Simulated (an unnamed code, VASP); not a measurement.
# Two plane-wave programs on Ta6F

INCAR

```
SYSTEM = Ta6F
PREC     = Accurate       ! precision mode
ENCUT    = 640            ! plane-wave cutoff, eV
EDIFF    = 1E-6           ! SCF threshold, eV
ISMEAR   = 0              ! smearing method
SIGMA    = 0.1            ! smearing width, eV
LREAL    = .FALSE.        ! projectors in reciprocal space
LASPH    = .TRUE.         ! aspherical terms in the spheres
NELM     = 300            ! most SCF steps
ALGO     = Normal         ! electronic algorithm
ISIF     = 2              ! what is computed and relaxed
LWAVE    = .FALSE.        ! write WAVECAR
LCHARG   = .FALSE.        ! write CHGCAR
ISPIN    = 2              ! spin polarisation
MAGMOM   = 0 0 0 0 0 0 1  ! initial moments
LORBIT   = 11             ! projections on sites
LMAXMIX  = 4              ! l up to which the mixer works
LDIPOL   = .TRUE.       
IDIPOL   = 3            
DIPOL    = 0.5 0.5 0.329
GGA      = CA             ! functional
NBANDS   = 50             ! bands
GGA_COMPAT= .FALSE.      
NELMDL   = -8           
AMIX     = 0.1          
BMIX     = 1E-4         
AMIX_MAG = 0.4          
BMIX_MAG = 1E-4         
KPAR     = 4
```

Contents of KPOINTS:

```
regular mesh
0
G
  6 6 1
  0 0 0
```

File POSCAR:

```
Ta6F
1.0
    4.6002247516      0.0000000000      0.0000000000
   -2.3001123758      3.9839114980      0.0000000000
    0.0000000000      0.0000000000     21.4017722141
Ta F
6 1
Direct
    0.6666666667      0.3333333333      0.1869004099
    0.3333333333      0.6666666667      0.2307760729
    0.0000000000      0.0000000000      0.2746517360
    0.6666666667      0.3333333333      0.3157775353
    0.3333333333      0.6666666667      0.3543568624
    0.0000000000      0.0000000000      0.3925736677
    0.3333333333     -0.3333333333      0.5481682590
```

Input for the unnamed code:

```yaml
crystal:
  lattice:
    - [4.6002247516, 0.0, 0.0]
    - [-2.3001123758, 3.983911498, 0.0]
    - [0.0, 0.0, 21.4017722141]
  atoms:
    - { symbol: Ta, position: [0.6666666667, 0.3333333333, 0.1869004099] }
    - { symbol: Ta, position: [0.3333333333, 0.6666666667, 0.2307760729] }
    - { symbol: Ta, position: [0.0, 0.0, 0.274651736] }
    - { symbol: Ta, position: [0.6666666667, 0.3333333333, 0.3157775353] }
    - { symbol: Ta, position: [0.3333333333, 0.6666666667, 0.3543568624] }
    - { symbol: Ta, position: [0.0, 0.0, 0.3925736677] }
    - { symbol: F, position: [0.3333333333, -0.3333333333, 0.548168259], spin: 1.0 }
basis:
  ecutwfc: 420
kpoints:
  mp_grid: { grid: [6, 6, 1] }
hamiltonian:
  xc: lda
  pseudopotentials: { kind: paw, paw: { folder: soft_1 } }
scf:
  occupations: { method: gaussian, width: 0.1 }
output:
  forces: true
  eigenvalues: true
  populations: true
magnetization:
  spin_polarized: true
efield:
  axis: 3
  dipole_correction: true
  ramp_width: 0.04
```

Alike in both runs: task single point; functional LDA; k mesh 6 × 6 × 1; occupations gaussian, width 0.1 eV; collinear spin.

|  | VASP | unnamed code |
| --- | --- | --- |
| version | VASP 6.6.1 | unnamed code |
| potentials or method | VASP PAW LDA potentials, release 64 (Ta_pv, F) | scalar-relativistic, plane waves, PAW |
| plane-wave cutoff (eV) | 640 | 420 |
| valence electrons in the cell | 73 | 85 |

|  | VASP | unnamed code | unnamed code less VASP |
| --- | --- | --- | --- |
| gap on the k mesh at the Fermi level (eV) | none | none | - |
| rms of the force components (eV/Å) | 0.766 | 0.757 | -0.0093 |
| net moment per atom (μB) | 0.09 | 0.09 | +0.001 |
| size of the moment on the site where the two differ most (μB) | 0.50 | 0.60 | +0.091 |

The unnamed code warns that its potentials were made for another functional, while VASP's fit it. LDA's correlation is that of Perdew and Zunger in VASP and of Perdew and Wang (1992) in the unnamed code. Site moments also hang on the region over which each program counts them. Atom by atom the forces differ by 0.027 eV/Å (rms over components). A gap of «none» marks a metal or a gap that the smearing closes. VASP's potentials hold 73 valence electrons a cell and the unnamed code's 85, so a difference there can come from the potentials and not from the codes.

Spin-orbit coupling is off throughout.

Cost of the runs:

- unnamed code: 72 s of wall time on 2 threads of an Arm Neoverse N1, started by `dft run input.yaml --threads 2 --pin off --max-ram 6144MiB --backend cpu --events-out ev --progress --plain --runs-dir out`.

Each run was timed once on a host shared with other jobs, which can slow it. A run may also have computed things that aren't shown. The unnamed code was a development build.
